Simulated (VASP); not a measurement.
Here is a VASP 6.6.1 calculation.

INCAR

```
PREC = Accurate ; ENCUT = 600
EDIFF = 1E-8 ; ISMEAR = 0
SIGMA = 0.01 ; LREAL = F
LASPH = T ; NELM = 120
ALGO = Normal ; ISIF = 3
LWAVE = F ; LCHARG = F
GGA = CA ; NBANDS = 11
IBRION = 6 ; NFREE = 2
POTIM = 0.015 ; NSW = 1
GGA_COMPAT = F
```

The input KPOINTS:

```
regular mesh
0
Gamma
  12 12 12
```

Contents of POSCAR:

```
BN
1.0
    0.0000000000      1.8130010000      1.8130010000
    1.8130010000      0.0000000000      1.8130010000
    1.8130010000      1.8130010000      0.0000000000
B N
1 1
Direct
    0.0000000000      0.0000000000      0.0000000000
    0.2500000000      0.2500000000      0.2500000000
```

Potentials or basis: VASP PAW LDA potentials, release 64 (B, N).

The run is started by

```console
$ cat potpaw_LDA.64/B/POTCAR potpaw_LDA.64/N/POTCAR > POTCAR
$ mpirun -np 1 vasp_std > vasp.out
```

Task: Estimate the elastic constants C11, C12, C44.

Result: 757, 148, 435 GPa.

Task: What does it give for the Voigt bulk modulus?

Result: 351 GPa.

Task: Predict the highest phonon frequency at Γ, LO-TO splitting left out.

Result: 1022 cm⁻¹.

Elastic tensor in Voigt notation (GPa, in the Cartesian axes of the cell as first typed):
```
757 148 148   0   0   0
148 757 148   0   0   0
148 148 757   0   0   0
  0   0   0 435   0   0
  0   0   0   0 435   0
  0   0   0   0   0 435
```

On the elastic constants: the cell is under a tension of 13.6 GPa (a pressure of −13.6 GPa), the mean of the first three numbers on the first "in kB" line of OUTCAR. By convention, VASP's IBRION = 6 tables give the curvature of the energy in logarithmic strain, while the moduli and stability follow from the slopes of stress against strain. In a stressed cell the two differ by the pressure in the nine constants of the upper-left block (C11, C12, …, C33). So 13.6 GPa was taken from those nine, and the others, such as C44, are unchanged. That makes C11 757 GPa in place of 771, and the Voigt bulk modulus 351 GPa in place of 365.

Caveat: the cell is under stress, which shifts elastic constants.

The LDA elastic-constant run behind this (2 atoms in its input) took 6.2 min on one MPI rank of Intel Xeon (Emerald Rapids). The host was shared with other jobs, which can slow a run.
